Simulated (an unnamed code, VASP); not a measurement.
**Two plane-wave programs on Sr**

```xyz
1
Lattice="-2.4250 2.4250 2.4250 2.4250 -2.4250 2.4250 2.4250 2.4250 -2.4250" Properties=species:S:1:pos:R:3 pbc="T T T"
Sr    0.0000    0.0000    0.0000
```

Alike in both runs: task electric field gradients; functional PBE; k mesh 3 × 3 × 3; occupations fermi-dirac, width 0.05 eV; no spin polarisation.

```csv
,VASP,unnamed code
version,VASP 6.6.1,unnamed code
potentials or method,"VASP PAW PBE potentials, release 64 (Sr_sv)","PAW with the unnamed code's default frozen-core files, scalar-relativistic"
plane-wave cutoff (eV),520,420
valence electrons in the cell,10,10
```

|  | VASP | unnamed code | unnamed code less VASP |
| --- | --- | --- | --- |
| pressure (GPa) | -0.1 | -0.1 | -0.01 |

The k mesh is coarse, so the values compare programs but aren't converged.
